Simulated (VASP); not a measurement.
A run of VASP 6.6.1:

File INCAR:

```
SYSTEM = Na
  PREC = Accurate
  ENCUT = 500
  EDIFF = 1E-7
  ISMEAR = 0
  SIGMA = 0.1
  LREAL = .FALSE.
  LASPH = .TRUE.
  NELM = 120
  ALGO = Normal
  ISIF = 3
  LWAVE = .FALSE.
  LCHARG = .FALSE.
  GGA = CA
  IBRION = 2
  NSW = 100
  EDIFFG = -0.002
  GGA_COMPAT = .FALSE.
  NELMIN = 4
```

Contents of KPOINTS:

```
Automatic mesh
0
G
  12 12 12
  0 0 0
```

The input POSCAR:

```
Na
1.0
   -2.1175000000      2.1175000000      2.1175000000
    2.1175000000     -2.1175000000      2.1175000000
    2.1175000000      2.1175000000     -2.1175000000
Na
1
Direct
    0.0000000000      0.0000000000      0.0000000000
```

Potentials or basis: VASP PAW LDA potentials, release 64 (Na_pv).

The run is started by

```sh
$ cat potpaw_LDA.64/Na_pv/POTCAR > POTCAR
$ mpirun -np 1 vasp_std > vasp.out
```

Hardware: 1 thread of Intel Xeon 8481C (shared host).

Q: How long does it take, and how much memory?

A: Wall time 65 s on 1 thread of Intel Xeon 8481C, on a shared host, peak memory 0.14 GiB. Counts: scf iterations 31, k points 72, ion steps 4.
